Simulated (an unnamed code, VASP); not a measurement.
# One calculation of TiAl3, two programs

Contents of POSCAR:

```
TiAl3
1.0
   -1.9120003552      1.9120003552      4.2819150380
    1.9120003552     -1.9120003552      4.2819150380
    1.9120003552      1.9120003552     -4.2819150380
Ti Al
1 3
Direct
    0.0000000000      0.0000000000      0.0000000000
    0.4941614909      0.4941614909      0.0000000000
    0.7500000000      0.2500000000      0.5000000000
    0.2500000000      0.7500000000      0.5000000000
```

The input INCAR.step1:

```
  PREC = Accurate
  ENCUT = 520
  ISMEAR = 0
  SIGMA = 0.15
  LREAL = F
  LASPH = T
  NELM = 60
  NBANDS = 18
  GGA = PE
  ALGO = Normal
  EDIFF = 1E-4
  LWAVE = T
  LCHARG = F
```

The input INCAR.step2:

```
  PREC = Accurate
  ENCUT = 520
  EDIFF = 1E-7
  ISMEAR = 0
  SIGMA = 0.15
  LREAL = F
  LASPH = T
  NELM = 60
  ALGO = Normal
  ISIF = 2
  LWAVE = F
  LCHARG = F
  METAGGA = R2SCAN
  LMIXTAU = T
  NBANDS = 18
  ISTART = 1
```

File KPOINTS:

```
Automatic mesh
0
Gamma
  18 18 18
```

Input for the unnamed code:

```yaml
crystal:
  lattice:
    - [-1.9120003552, 1.9120003552, 4.281915038]
    - [1.9120003552, -1.9120003552, 4.281915038]
    - [1.9120003552, 1.9120003552, -4.281915038]
  atoms:
    - { symbol: Ti, position: [0.0, 0.0, 0.0] }
    - { symbol: Al, position: [0.4941614909, 0.4941614909, 0.0] }
    - { symbol: Al, position: [0.75, 0.25, 0.5] }
    - { symbol: Al, position: [0.25, 0.75, 0.5] }
basis:
  ecutwfc: 500
kpoints:
  mp_grid: { grid: [18, 18, 18] }
hamiltonian:
  xc: r2scan
scf:
  occupations: { method: gaussian, width: 0.15 }
output:
  forces: true
  stress: true
  eigenvalues: true
  write_density: true
  write_potential: true
  elf: true
  volumetric_format: npy
```

Alike in both runs: task single point; functional r2SCAN; k mesh 18 × 18 × 18; occupations gaussian, width 0.15 eV; no spin polarisation.

```csv
,VASP,unnamed code
version,VASP 6.6.1,unnamed code
potentials or method,"VASP PAW PBE potentials, release 64 (Ti_sv, Al)","scalar-relativistic, plane waves, PAW"
plane-wave cutoff (eV),520,500
valence electrons in the cell,21,21
```

|  | VASP | unnamed code | unnamed code less VASP |
| --- | --- | --- | --- |
| gap on the k mesh at the Fermi level (eV) | none | none | - |
| pressure (GPa) | -0.1 | 0.0 | +0.09 |
| traceless stress, the component that is largest in VASP (GPa) | -0.03 | -0.05 | -0.017 |
| rms of the force components (eV/Å) | 0.075 | 0.076 | +0.0007 |

VASP's potentials were made for PBE, not for r2SCAN. Atom by atom the forces differ by 0.001 eV/Å (rms over components). A gap of «none» marks a metal or a gap that the smearing closes. The functional is the same, so the differences come from potentials, cutoffs and numerics.

Cost of the runs:

|  | unnamed code | VASP |
| --- | --- | --- |
| wall time | 113 s | not given |
| run on | 1 thread | 1 core |
| processor | Intel Xeon at 2.7 GHz | Intel Xeon 8259CL |
| launch command | `dft run input.yaml --threads 1 --pin off --max-ram 2560MiB --backend cpu --events-out ev --progress --plain --runs-dir out` | `mpirun -np 1 vasp_std > vasp.out` |

Each run was timed once on a host shared with other jobs, which can slow it. A run may also have computed things that aren't shown. The unnamed code was a development build.
